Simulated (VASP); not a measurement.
# Sc6As (P-3m1) in VASP: relaxation of cell and atoms with PBE

Aim: the relaxation of cell and atoms of Sc6As with PBE.

Program: VASP 6.6.1. These are calculated values, not measurements. Logs are shortened: lines on timing, memory, paths and dates and some standing lists are left out, and cuts for length are marked.

**1. The cell of the first run**

It takes space group P-3m1 (No. 164, trigonal). The conventional cell has a = 3.200 Å, b = 3.200 Å, c = 14.400 Å, α = 90.00°, β = 90.00°, γ = 120.00°. Sc (site symmetry 3m) has 12 Sc at 2.93 to 3.20 Å within 3.9 Å. Within 3.2 Å of Sc (site symmetry 3m) lie 3 As at 2.38 Å and 9 Sc at 2.94 to 3.20 Å. Sc (site symmetry 3m) has 12 Sc at 2.94 to 3.20 Å within 3.9 Å. As (site symmetry -3m) has 6 Sc at 2.38 Å and 6 As at 3.20 Å within 3.2 Å.

**2. Relaxation of cell and atoms, PBE**

The input, INCAR:

```
ALGO = Fast
EDIFF = 1E-6
EDIFFG = -0.08
ENCUT = 600
GGA = PE
IBRION = 2
ISIF = 3
ISMEAR = 0
LASPH = True
LCHARG = False
LREAL = False
LWAVE = False
NELM = 80
NSW = 36
PREC = Accurate
SIGMA = 0.2
```

The input, KPOINTS:

```
k-points
0
Gamma
  6 6 2
```

The input, POSCAR:

```
Sc6As
1.0
    3.2000000000      0.0000000000      0.0000000000
   -1.6000000000      2.7712812900      0.0000000000
    0.0000000000      0.0000000000     14.4000000000
Sc As
6 1
Direct
    0.3333333300      0.6666666700      0.4210000000
    0.6666666700      0.3333333300      0.5790000000
    0.3333333300      0.6666666700      0.1040000000
    0.6666666700      0.3333333300      0.8960000000
    0.3333333300      0.6666666700      0.7375000000
    0.6666666700      0.3333333300      0.2625000000
    0.0000000000      0.0000000000      0.0000000000
```

Potentials or basis: VASP PAW PBE potentials, release 64 (Sc_sv, As).

Launch:

```console
cat potpaw_PBE.64/Sc_sv/POTCAR potpaw_PBE.64/As/POTCAR > POTCAR
mpirun -np 1 vasp_std > vasp.out
```

OUTCAR:

```text
EDIFF = 1E-6
   EDIFFG = -0.08
   ENCUT = 600
   GGA = PE
   IBRION = 2
   ISIF = 3
   ISMEAR = 0
   LASPH = True
   LREAL = False
   NELM = 80
   NSW = 36
   PREC = Accurate

 ion  position               nearest neighbor table
   1  0.333  0.667  0.421-   2 2.93   2 2.93   2 2.93   6 2.94   6 2.94   6 2.94
   2  0.667  0.333  0.579-   1 2.93   1 2.93   1 2.93   5 2.94   5 2.94   5 2.94
   3  0.333  0.667  0.104-   7 2.38   7 2.38   7 2.38   6 2.94   6 2.94   6 2.94
   4  0.667  0.333  0.896-   7 2.38   7 2.38   7 2.38   5 2.94   5 2.94   5 2.94
   5  0.333  0.667  0.737-   2 2.94   4 2.94   2 2.94   4 2.94   2 2.94   4 2.94
   6  0.667  0.333  0.263-   1 2.94   3 2.94   1 2.94   3 2.94   1 2.94   3 2.94
   7  0.000  0.000  0.000-   3 2.38   4 2.38   3 2.38   4 2.38   4 2.38   3 2.38

  LATTYP: Found a hexagonal cell.
 ALAT       =     3.2000000000
 C/A-ratio  =     4.5000000000

  Lattice vectors:

 A1 = (   3.2000000000,   0.0000000000,   0.0000000000)
 A2 = (  -1.6000000000,   2.7712812900,   0.0000000000)
 A3 = (   0.0000000000,   0.0000000000,  14.4000000000)

Analysis of symmetry for initial positions (statically):
=====================================================================
 Subroutine PRICEL returns:
 Original cell was already a primitive cell.

 Routine SETGRP: Setting up the symmetry group for a
 hexagonal supercell.

 Subroutine GETGRP returns: Found 12 space group operations
 (whereof 12 operations were pure point group operations)
 out of a pool of 24 trial point group operations.

The static configuration has the point symmetry D_3d.

Analysis of symmetry for dynamics (positions and initial velocities):
=====================================================================
 Subroutine PRICEL returns:
 Original cell was already a primitive cell.

 Routine SETGRP: Setting up the symmetry group for a
 hexagonal supercell.

 Subroutine GETGRP returns: Found 12 space group operations
 (whereof 12 operations were pure point group operations)
 out of a pool of 24 trial point group operations.

The dynamic configuration has the point symmetry D_3d.

 Subroutine INISYM returns: Found 12 space group operations
 (whereof 12 operations are pure point group operations),
 and found     1 'primitive' translations

----------------------------------------------------------------------------------------

                                     Primitive cell

  volume of cell :     127.7006

[... 113 lines left out ...]
   LHFCALC =     F    Hartree Fock is set to
   AEXX    =    0.0000 exact exchange contribution
   IVDW    =     0    specifies the selected vdW correction
   LEPSILON=     F    determine dielectric tensor
   LRPA    =     F    only Hartree local field effects (RPA)
 conjugate gradient relaxation of ions
 non-spin polarized calculation
 RMM-DIIS sequential band-by-band and
 Gauss-broadening in eV      SIGMA  =   0.20
  energy-cutoff  :      600.00
  volume of cell :      127.70
 maximum number of plane-waves:      4306
 NGX is ok and might be reduce to    28

--------------------------------------- Ionic step        1  -------------------------------------------

 number of electron      71.0000007 magnetization

 Free energy of the ion-electron system (eV)
  ---------------------------------------------------
  ext. energy  EPLUGINS =         0.00000000
  ---------------------------------------------------
  free energy    TOTEN  =       -40.65957250 eV

  energy without entropy =      -40.49535700  energy(sigma->0) =      -40.57746475

 E-fermi :   5.6798     XC(G=0): -11.0556

 val. band max:        5.6784806207   @ k =   0.3333   0.0000   0.5000
 cond. band min:       5.6971369950   @ k =   0.5000   0.0000   0.0000
 fundamental gap:      0.0186563743
 Fermi energy:         5.6797843038
[... 668 lines left out ...]
--------------------------------------- Ionic step        2  -------------------------------------------

 number of electron      71.0000008 magnetization

------------------------ aborting loop EDIFF was not reached (unconverged)  ----------------------------

  FORCE on cell =-STRESS in cart. coord.  units (eV):
  Direction    XX          YY          ZZ          XY          YZ          ZX
  --------------------------------------------------------------------------------------
  -------------------------------------------------------------------------------------
  Total       -7.0736041     -7.0736041      0.5267617      0.0000000      0.0000000     -0.0000000
  in kB      -56.1541243    -56.1541242      4.1817213      0.0000000      0.0000000     -0.0000000
  external PRESSURE =     -36.0421758 kB  Pullay stress =       0.0000000 kB
[... 666 lines left out ...]
     41       3.5271      0.00080
     42       3.8598      0.00000

------------------------ aborting loop EDIFF was not reached (unconverged)  ----------------------------

  FORCE on cell =-STRESS in cart. coord.  units (eV):
  Direction    XX          YY          ZZ          XY          YZ          ZX
  --------------------------------------------------------------------------------------
  -------------------------------------------------------------------------------------
  Total       -6.7174608     -6.7174608     -6.5348526      0.0000000     -0.0000000      0.0000000
  in kB      -56.2033160    -56.2033159    -54.6754789      0.0000000     -0.0000000      0.0000000
  external PRESSURE =     -55.6940370 kB  Pullay stress =       0.0000000 kB
[... 22 lines left out ...]
  FREE ENERGIE OF THE ION-ELECTRON SYSTEM (eV)
  ---------------------------------------------------
  free  energy   TOTEN  =       -43.3852869297 eV

  energy  without entropy=      -43.1294398957  energy(sigma->0) =      -43.25736341

[... ionic steps 4 to 9 ...]

--------------------------------------- Ionic step       10  -------------------------------------------

 number of electron      70.9999997 magnetization

------------------------ aborting loop because EDIFF is reached ----------------------------------------
[... 77 lines left out ...]
--------------------------------------- Ionic step       12  -------------------------------------------

 number of electron      70.9999996 magnetization

 Free energy of the ion-electron system (eV)
  ---------------------------------------------------
  ext. energy  EPLUGINS =         0.00000000
  ---------------------------------------------------
  free energy    TOTEN  =       -44.04560481 eV

  energy without entropy =      -43.81868145  energy(sigma->0) =      -43.93214313

 E-fermi :   3.7089     XC(G=0):  -9.8003

 val. band max:        3.7080321825   @ k =   0.1667   0.1667   0.5000
 cond. band min:       3.7372170928   @ k =   0.1667   0.1667   0.0000
 fundamental gap:      0.0291849103
 Fermi energy:         3.7088724794
[... 662 lines left out ...]
  FREE ENERGIE OF THE ION-ELECTRON SYSTEM (eV)
  ---------------------------------------------------
  free  energy   TOTEN  =       -44.0456048146 eV

  energy  without entropy=      -43.8186814484  energy(sigma->0) =      -43.93214313

 reached required accuracy - stopping structural energy minimisation
```

Wall time 50 min (1 thread of Intel Xeon Platinum 8259CL at 2.50GHz (Skylake/Cascade Lake), shared host); peak memory 0.36 GiB.

Results:

| Quantity | Value |
| --- | --- |
| Free energy | -44.0456 eV |
| Relaxed volume | 24.52 Å³/atom |
| Relaxed cell | a = 3.486 Å, b = 3.486 Å, c = 16.314 Å, α = 90.00°, β = 90.00°, γ = 120.00° |
| Space group after relaxing (to 0.1 Å) | P-3m1 (No. 164) |
| Pressure after relaxing | 0.1 GPa |
| Largest force after relaxing | 0.060 eV/Å |
| Band gap on the k mesh | zero (an odd number of electrons rules out a gap without spin polarisation) |

Forces in eV/Å, atoms in the order of the input:
```
Sc   0.000  0.000  0.060
Sc   0.000  0.000 -0.060
Sc   0.000  0.000  0.027
Sc   0.000  0.000 -0.027
Sc   0.000  0.000 -0.037
Sc   0.000  0.000  0.037
As   0.000  0.000  0.000
```

Final structure:
```
CELL_PARAMETERS angstrom
3.48582 0.00000 0.00000
-1.74291 3.01881 0.00000
0.00000 0.00000 16.31391
ATOMIC_POSITIONS crystal
Sc 0.33333 0.66667 0.42145
Sc 0.66667 0.33333 0.57855
Sc 0.33333 0.66667 0.10361
Sc 0.66667 0.33333 0.89639
Sc 0.33333 0.66667 0.73232
Sc 0.66667 0.33333 0.26768
As 0.00000 0.00000 0.00000
```

Levels at points of the mesh, in eV from the Fermi level:
| k point | band 31 | band 32 | band 33 | band 34 | band 35 | band 36 | band 37 | band 38 | band 39 | band 40 |
| --- | --- | --- | --- | --- | --- | --- | --- | --- | --- | --- |
| (0.00, 0.00, 0.00) | -1.17 | -0.36 | -0.36 | 0.33 | 0.85 | 1.07 | 1.27 | 1.27 | 1.32 | 1.34 |
| (0.50, 0.00, 0.00) | -1.13 | -1.07 | -0.89 | -0.41 | -0.30 | -0.28 | -0.08 | -0.07 | 0.77 | 0.99 |
| (0.00, 0.00, 0.50) | -1.06 | -0.36 | -0.36 | 0.40 | 0.86 | 0.92 | 1.26 | 1.26 | 1.29 | 1.29 |
| (0.50, 0.00, 0.50) | -1.13 | -1.06 | -0.89 | -0.41 | -0.36 | -0.27 | -0.05 | -0.03 | 0.82 | 0.90 |

Caveat: the k points lie up to 0.35 Å⁻¹ apart in the final cell, too coarse for converged energies and pressures of a metal; the volume moved by over 15 % at a fixed basis, so the end points are rough; the relaxation stopped at a loose force limit of 0.08 eV/Å, so its end isn't a converged minimum.

The gap in the log of VASP goes by the Fermi energy; the results here count the filled bands.